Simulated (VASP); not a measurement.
# Ti36O72F (a cell with a defect) in VASP: single point with PBE

Aim: the single point of Ti36O72F (a cell with a defect) with PBE.

Program: VASP 6.6.1. These are calculated values, not measurements. Logs are shortened: lines on timing, memory, paths and dates and some standing lists are left out, and cuts for length are marked.

### Step 1. The cell of the first run

The cell holds a defect, 109 atoms: a = 11.396 Å, b = 11.396 Å, c = 11.091 Å, α = 110.03°, β = 110.03°, γ = 90.00°.

### Step 2. Single point, PBE

INCAR

```
ALGO = Normal
EDIFF = 1E-6
ENCUT = 520
GGA = PE
GGA_COMPAT = F
ISIF = 2
ISMEAR = -1
LASPH = T
LCHARG = F
LREAL = Auto
LWAVE = F
NBANDS = 496
NELECT = 870.0
NELM = 120
PREC = Accurate
SIGMA = 0.01
```

KPOINTS

```
k-points
0
Gamma
  1 1 1
```

POSCAR

```
Ti36O72F
1.0
    0.0000000000    -11.3955101222      0.0000000000
   11.3955101222      0.0000000000      0.0000000000
   -3.7985033741      3.7985033741      9.7031425191
Ti O F
36 72 1
Direct
   -0.0090582249     -0.0021764326     -0.0043665174
    0.2436387694      0.0796595032      0.2361330817
    0.0022518429     -0.0017619418      0.5001526308
    0.2490031488      0.0834227931      0.7501877549
   -0.0021751812      0.3319447486     -0.0014795903
    0.2463199772      0.4162376577      0.2432752201
[... 101 lines left out ...]
    0.9291927523      0.9294059456      0.7879254012
    0.1989241307      0.1416087117      0.4247848366
```

Potentials or basis: VASP PAW PBE potentials, release 64 (Ti_sv, O, F).

Launch:

```sh
$ cat potpaw_PBE.64/Ti_sv/POTCAR potpaw_PBE.64/O/POTCAR potpaw_PBE.64/F/POTCAR > POTCAR
$ mpirun -np 1 vasp_gam > vasp.out
```

OUTCAR:

```text
EDIFF = 1E-6
   ENCUT = 520
   GGA = PE
   ISIF = 2
   ISMEAR = -1
   LASPH = T
   LREAL = Auto
   NELECT = 870.0
   NELM = 120
   PREC = Accurate

 ion  position               nearest neighbor table
   1  0.991  0.998  0.996-  87 1.90  38 1.92 105 1.93  89 1.95 108 2.02  39 2.03
   2  0.244  0.080  0.236-  39 1.87  62 1.93  40 1.94  56 1.97  38 1.98 109 2.20
   3  0.002  0.998  0.500-  43 1.93 101 1.94  91 1.96  85 1.97 104 2.00  42 2.02
   4  0.249  0.083  0.750-  42 1.94  44 1.94  60 1.96  66 1.97  43 1.97  41 2.01
   5  0.998  0.332  0.999-  95 1.93  89 1.94  97 1.95  47 1.96  92 1.99  46 2.02
   6  0.246  0.416  0.243-  46 1.92  48 1.93  47 1.95  70 1.95  40 2.04  45 2.06
[... 28 lines left out ...]
  35  0.667  0.666  0.499- 107 1.93  69 1.94  77 1.95  83 1.95  72 2.00 106 2.01
  36  0.916  0.750  0.748- 108 1.93 106 1.94  58 1.95 100 1.96 105 2.00 107 2.01
  37  0.339  0.163  0.489- 109 1.49  19 2.10  15 2.10
  38  0.059  0.064  0.194-   1 1.92  26 1.96   2 1.98
  39  0.181  0.015  0.043-   2 1.87  13 1.98   1 2.03
  40  0.267  0.263  0.300-   2 1.94  19 2.01   6 2.04
  41  0.317  0.153  0.957-  17 1.93  13 1.95   4 2.01
  42  0.069  0.072  0.708-   4 1.94  28 1.94   3 2.02
[... 64 lines left out ...]
 107  0.847  0.680  0.541-  35 1.93  11 1.95  36 2.01
 108  0.929  0.929  0.788-  36 1.93  28 1.94   1 2.02
 109  0.199  0.142  0.425-  37 1.49   2 2.20

  LATTYP: Found a base centered monoclinic cell.
 ALAT       =    16.1156849650
 B/A-ratio  =     1.0000000000
 C/A-ratio  =     0.6882057812
 COS(beta)  =    -0.4843512543

  Lattice vectors:

 A1 = (   0.0000000000, -11.3955101222,   0.0000000000)
 A2 = (  11.3955101222,   0.0000000000,   0.0000000000)
 A3 = (  -3.7985033741,   3.7985033741,   9.7031425191)

Analysis of symmetry for initial positions (statically):
=====================================================================
 Subroutine PRICEL returns:
 Original cell was already a primitive cell.

 Routine SETGRP: Setting up the symmetry group for a
 base centered monoclinic supercell.

 Subroutine GETGRP returns: Found  1 space group operations
 (whereof  1 operations were pure point group operations)
 out of a pool of  4 trial point group operations.

The static configuration has the point symmetry C_1 .

Analysis of symmetry for dynamics (positions and initial velocities):
=====================================================================
 Subroutine PRICEL returns:
 Original cell was already a primitive cell.

 Routine SETGRP: Setting up the symmetry group for a
 base centered monoclinic supercell.

 Subroutine GETGRP returns: Found  1 space group operations
 (whereof  1 operations were pure point group operations)
 out of a pool of  4 trial point group operations.

The dynamic configuration has the point symmetry C_1 .

 Subroutine INISYM returns: Found  1 space group operations
 (whereof  1 operations are pure point group operations),
 and found     1 'primitive' translations

----------------------------------------------------------------------------------------

                                     Primitive cell

  volume of cell :    1260.0273

  direct lattice vectors                    reciprocal lattice vectors
     0.000000000-11.395510122  0.000000000     0.000000000 -0.087753860  0.034353132
    11.395510122  0.000000000  0.000000000     0.087753860  0.000000000  0.034353132
    -3.798503374  3.798503374  9.703142519     0.000000000  0.000000000  0.103059395

  length of vectors
    11.395510122 11.395510122 11.090907560     0.094238408  0.094238408  0.103059395

  position of ions in fractional coordinates (direct lattice)
     0.990941775  0.997823567  0.995633483
     0.243638769  0.079659503  0.236133082
     0.002251843  0.998238058  0.500152631
     0.249003149  0.083422793  0.750187755
     0.997824819  0.331944749  0.998520410
     0.246319977  0.416237658  0.243275220
[... 101 lines left out ...]
     0.929192752  0.929405946  0.787925401
     0.198924131  0.141608712  0.424784837

  ion indices of the primitive-cell ions
   primitive index   ion index
                 1           1
                 2           2
                 3           3
                 4           4
                 5           5
                 6           6
[... 101 lines left out ...]
               108         108
               109         109

----------------------------------------------------------------------------------------

 KPOINTS: k-points

Automatic generation of k-mesh.
 Grid dimensions read from file:
 generate k-points for:    1    1    1

 Generating k-lattice:

  Cartesian coordinates                     Fractional coordinates (reciprocal lattice)
     0.000000000 -0.087753860  0.034353132     1.000000000  0.000000000  0.000000000
     0.087753860  0.000000000  0.034353132     0.000000000  1.000000000  0.000000000
     0.000000000  0.000000000  0.103059395     0.000000000  0.000000000  1.000000000

  Length of vectors
   k-points           NKPTS =      1   k-points in BZ     NKDIM =      1   number of bands    NBANDS=    496
   number of dos      NEDOS =    301   number of ions     NIONS =    109
   total plane-waves  NPLWV = 680400
   dimension x,y,z NGX =    90 NGY =   90 NGZ =   84
   dimension x,y,z NGXF=   180 NGYF=  180 NGZF=  168
   ions per type =              36  72   1
   NGX,Y,Z   is equivalent  to a cutoff of  13.13, 13.13, 12.59 a.u.
   NGXF,Y,Z  is equivalent  to a cutoff of  26.26, 26.26, 25.18 a.u.
 SYSTEM =  unknown system
   PREC   = accura    normal or accurate (medium, high low for compatibility)
   ISTART =      0    job   : 0-new  1-cont  2-samecut
   ICHARG =      2    charge: 1-file 2-atom 10-const
   ISPIN  =      1    spin polarized calculation?
   LNONCOLLINEAR =      F non collinear calculations
   LSORBIT =      F    spin-orbit coupling
   LASPH  =      T    aspherical Exc in radial PAW
   ENCUT  =  520.0 eV  38.22 Ry    6.18 a.u.  21.19 21.19 20.62*2*pi/ulx,y,z
   NELM   =    120;   NELMIN=  2; NELMDL= -5     # of ELM steps
   EDIFF  = 0.1E-05   stopping-criterion for ELM
   LREAL  =      T    real-space projection
   EDIFFG = 0.1E-04   stopping-criterion for IOM
   NSW    =      0    number of steps for IOM
   IBRION =     -1    ionic relax: 0-MD 1-quasi-New 2-CG
   NFREE  =      0    steps in history (QN), initial steepest desc. (CG)
   ISIF   =      2    stress and relaxation
   ISYM   =      2    0-nonsym 1-usesym 2-fastsym
   POTIM  = 0.5000    time-step for ionic-motion
   TEBEG  =    0.0;   TEEND  =   0.0 temperature during run
   PSTRESS=    0.0 pullay stress
   NELECT =     870.0000    total number of electrons
   NUPDOWN=      -1.0000    fix difference up-down
   EMIN   =  10.00;   EMAX   =-10.00  energy-range for DOS
   EFERMI =   0.00;   METHOD = LEGACY
   ISMEAR =    -1;   SIGMA  =   0.01  broadening in eV -4-tet -1-fermi 0-gaus
   EFERMI_NEDOS =   21; number of points for ismear=-14 and -15
   IALGO  =     38    algorithm
   IMIX   =      4    mixing-type and parameters
     AMIX     =   0.40;   BMIX     =  1.00
     AMIX_MAG =   1.60;   BMIX_MAG =  1.00
  volume/ion in A,a.u.               =      11.56        78.01
  Fermi-wavevector in a.u.,A,eV,Ry     =   1.446954  2.734346 28.486173  2.093675
  Thomas-Fermi vector in A             =   2.564964
   LORBIT       =      0    0 simple, 1 ext, 2 COOP (PROOUT), +10 PAW based schemes
   GGA     = PE    functional components
   LHFCALC =     F    Hartree Fock is set to
   AEXX    =    0.0000 exact exchange contribution
   IVDW    =     0    specifies the selected vdW correction
   LEPSILON=     F    determine dielectric tensor
   LRPA    =     F    only Hartree local field effects (RPA)
 non-spin polarized calculation
  energy-cutoff  :      520.00
  volume of cell :     1260.03
 maximum number of plane-waves:     16944
 NGX is ok and might be reduce to    90

 number of electron     869.9999931 magnetization

 Free energy of the ion-electron system (eV)
  ---------------------------------------------------
  ext. energy  EPLUGINS =         0.00000000
  ---------------------------------------------------
  free energy    TOTEN  =      -974.27200565 eV

  energy without entropy =     -974.27200565  energy(sigma->0) =     -974.27200565

 E-fermi :   3.4396     XC(G=0): -10.6227

 val. band max:        3.1194943710   @ k =   0.0000   0.0000   0.0000
 cond. band min:       5.3041992795   @ k =   0.0000   0.0000   0.0000
 fundamental gap:      2.1847049085
 Fermi energy:         3.4396467103

 k-point     1 :       0.0000    0.0000    0.0000
  band No.  band energies     occupation
      1     -53.2917      2.00000
      2     -53.2896      2.00000
      3     -53.2839      2.00000
      4     -53.2690      2.00000
      5     -53.2531      2.00000
      6     -53.2468      2.00000
[... 439 lines left out ...]
    446       6.1903      0.00000
    447       6.2189      0.00000
 [bands above 447 left out]

------------------------ aborting loop because EDIFF is reached ----------------------------------------

  FORCE on cell =-STRESS in cart. coord.  units (eV):
  Direction    XX          YY          ZZ          XY          YZ          ZX
  --------------------------------------------------------------------------------------
  -------------------------------------------------------------------------------------
  Total        0.1617388     -2.4045301      5.4355996     -0.1657682     -0.7978919     -0.4779306
  in kB        0.2056576     -3.0574605      6.9115920     -0.2107811     -1.0145528     -0.6077087
  external PRESSURE =       1.3532630 kB  Pullay stress =       0.0000000 kB

 VOLUME and BASIS-vectors are now :
 -----------------------------------------------------------------------------
  energy-cutoff  :      520.00
  volume of cell :     1260.03
      direct lattice vectors                 reciprocal lattice vectors
     0.000000000-11.395510122  0.000000000     0.000000000 -0.087753860  0.034353132
    11.395510122  0.000000000  0.000000000     0.087753860  0.000000000  0.034353132
    -3.798503374  3.798503374  9.703142519     0.000000000  0.000000000  0.103059395

 POSITION                                       TOTAL-FORCE (eV/Angst)
 -----------------------------------------------------------------------------------
      7.58879     -7.51037      9.66077        -0.005055     -0.018758     -0.026336
      0.01081     -1.87944      2.29123        -0.002513     -0.003722      0.056705
      9.47560      1.87417      4.85305        -0.005401     -0.010825     -0.012843
     -1.89895      0.01207      7.27918         0.002391      0.002542      0.020072
     -0.01020     -7.57784      9.68879         0.010121     -0.010486      0.018026
      3.81916     -1.88286      2.36053        -0.023986      0.003934      0.026181
[... 101 lines left out ...]
      7.59812     -7.59569      7.64535         0.013981     -0.000798     -0.021480
      0.00016     -0.65330      4.12175        -0.005592      0.238621     -0.089296
 -----------------------------------------------------------------------------------
    total drift:                                0.063968      0.049496     -0.001107

  FREE ENERGIE OF THE ION-ELECTRON SYSTEM (eV)
  ---------------------------------------------------
  free  energy   TOTEN  =      -974.2720056516 eV

  energy  without entropy=     -974.2720056516  energy(sigma->0) =     -974.27200565
```

Wall time 69 min (1 thread of Intel Xeon 8259CL, shared host); peak memory 1.3 GiB.

What came out:

```yaml
Free_energy: -974.2720 eV
Largest_force: 0.255 eV/Å
```

Forces on the atoms (eV/Å):
```
Ti  -0.005 -0.019 -0.026
Ti  -0.003 -0.004  0.057
Ti  -0.005 -0.011 -0.013
Ti   0.002  0.003  0.020
Ti   0.010 -0.010  0.018
Ti  -0.024  0.004  0.026
Ti   0.009 -0.003 -0.006
Ti   0.010  0.003  0.014
Ti  -0.001 -0.001  0.015
Ti   0.005  0.003  0.018
Ti   0.001 -0.001 -0.001
Ti  -0.007 -0.001 -0.004
Ti   0.003  0.017 -0.002
Ti   0.001  0.003 -0.001
Ti   0.036  0.039 -0.016
Ti   0.004 -0.001  0.004
Ti   0.014  0.006  0.003
Ti   0.001  0.001 -0.001
Ti  -0.023  0.031 -0.016
Ti   0.002  0.002 -0.002
Ti   0.000  0.007  0.009
Ti  -0.011  0.003 -0.006
Ti  -0.006  0.001 -0.011
Ti  -0.004  0.005 -0.004
Ti   0.004  0.008  0.021
Ti  -0.004 -0.014 -0.004
Ti  -0.001  0.014 -0.012
Ti  -0.002 -0.015 -0.006
Ti   0.018  0.003  0.009
Ti   0.001 -0.003  0.002
Ti   0.006  0.019  0.000
Ti  -0.004 -0.006  0.005
Ti   0.001 -0.001  0.012
Ti   0.000  0.004 -0.006
Ti   0.003  0.006 -0.001
Ti  -0.011 -0.014 -0.015
O    0.003 -0.221  0.107
O   -0.002 -0.006  0.029
O    0.001  0.015 -0.070
O    0.013 -0.001 -0.016
O   -0.011 -0.001  0.020
O   -0.001  0.008  0.023
O   -0.007 -0.016 -0.028
O   -0.004 -0.001 -0.020
O    0.020 -0.005  0.003
O    0.000  0.011  0.013
O    0.000 -0.003 -0.040
O    0.015 -0.002 -0.006
O   -0.004  0.002  0.021
O   -0.004  0.009  0.019
O    0.002 -0.016 -0.027
O   -0.004 -0.001 -0.021
O   -0.018 -0.003  0.005
O    0.000  0.007  0.014
O    0.000 -0.002 -0.037
O    0.000 -0.002 -0.008
O    0.005 -0.002  0.023
O    0.000  0.008  0.020
O   -0.002 -0.003 -0.018
O    0.012 -0.002 -0.022
O   -0.007  0.001  0.023
O    0.000 -0.003  0.017
O    0.002 -0.014 -0.016
O   -0.003 -0.001 -0.014
O   -0.013 -0.001  0.018
O   -0.005 -0.001  0.035
O    0.010 -0.032 -0.019
O   -0.004  0.000 -0.023
O   -0.012  0.001  0.026
O    0.000  0.004  0.015
O    0.001 -0.010 -0.021
O    0.002 -0.002 -0.014
O   -0.009 -0.001  0.020
O    0.005  0.002  0.028
O   -0.010 -0.040 -0.022
O   -0.009 -0.001 -0.023
O    0.007  0.000  0.028
O   -0.001  0.005  0.018
O    0.001 -0.010 -0.016
O    0.012 -0.001 -0.013
O    0.008  0.001  0.020
O    0.000 -0.005  0.027
O   -0.001 -0.003 -0.021
O    0.017  0.000 -0.025
O   -0.009  0.003  0.024
O   -0.003  0.015  0.011
O   -0.001 -0.001 -0.016
O    0.002 -0.001 -0.015
O   -0.007 -0.002  0.016
O   -0.001  0.003  0.019
O   -0.001 -0.010 -0.019
O   -0.007  0.002 -0.026
O   -0.013  0.004  0.021
O   -0.001  0.008  0.013
O   -0.001  0.003 -0.025
O    0.003 -0.002 -0.020
O   -0.010  0.000  0.017
O    0.001  0.001  0.016
O   -0.003 -0.011 -0.016
O    0.001  0.000 -0.024
O    0.007  0.003  0.026
O   -0.001  0.010  0.017
O    0.000  0.002 -0.020
O    0.008 -0.001 -0.014
O    0.002 -0.003  0.021
O   -0.002 -0.002  0.017
O    0.000 -0.002 -0.021
O    0.014 -0.001 -0.021
F   -0.006  0.239 -0.089
```

Caveat: the k points lie up to 0.65 Å⁻¹ apart; the cell carries a net charge on a neutralising background, which shifts energy and pressure; the cell is charged against a uniform background, so pressure and absolute levels hang on convention.
